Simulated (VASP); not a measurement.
Here is a VASP 6.6.1 calculation.

Contents of INCAR:

```
PREC     = Accurate       # precision mode
ENCUT    = 600            # plane-wave cutoff, eV
EDIFF    = 1E-6           # SCF threshold, eV
ISMEAR   = 0              # smearing method
SIGMA    = 0.1            # smearing width, eV
LREAL    = False          # projectors in reciprocal space
LASPH    = True           # aspherical terms in the spheres
NELM     = 120            # most SCF steps
ALGO     = Normal         # electronic algorithm
ISIF     = 2              # what is computed and relaxed
LWAVE    = False          # write WAVECAR
LCHARG   = False          # write CHGCAR
GGA      = PE             # functional
NBANDS   = 38             # bands
GGA_COMPAT= False
```

Contents of KPOINTS:

```
regular mesh
0
Gamma
  6 6 4
```

Contents of POSCAR:

```
Sc3NbO2
1.0
    4.2134038100      0.0000000000      0.0000000000
   -2.1067019000      3.6489147300      0.0000000000
    0.0000000000      0.0000000000      6.6537964900
Sc Nb O
3 1 2
Direct
    0.6666666700      0.3333333300      0.3509370700
    0.3333333300      0.6666666700      0.6490629300
    0.0000000000      0.0000000000      0.5000000000
    0.0000000000      0.0000000000      0.0000000000
    0.6666666700      0.3333333300      0.7525866000
    0.3333333300      0.6666666700      0.2474134000
```

Potentials or basis: VASP PAW PBE potentials, release 64 (Sc_sv, Nb_sv, O).

Command:

```console
$ cat potpaw_PBE.64/Sc_sv/POTCAR potpaw_PBE.64/Nb_sv/POTCAR potpaw_PBE.64/O/POTCAR > POTCAR
$ mpirun -np 1 vasp_std > vasp.out
```

Q: What does it give for the pressure?

A: -6.1 GPa.

Q: What does it give for the band gap on the k mesh?

A: Zero (bands 29 and 30 overlap by 0.67 eV).

Q: What does it give for the largest force?

A: 3.202 eV/Å.

Stress tensor (GPa, compression positive):
```
 -2.04   0.00   0.00
  0.00  -2.04   0.00
  0.00   0.00 -14.17
```

Caveat: the stress differs along the axes, from -14 to -2 GPa; forces of over 1 eV/Å act on the atoms, so gaps and moduli don't describe the material at rest.

The PBE single point behind this (6 atoms in its input) took 3.8 min of wall time on one MPI rank of virtual AMD Turin. The host was shared, so the time is rough.
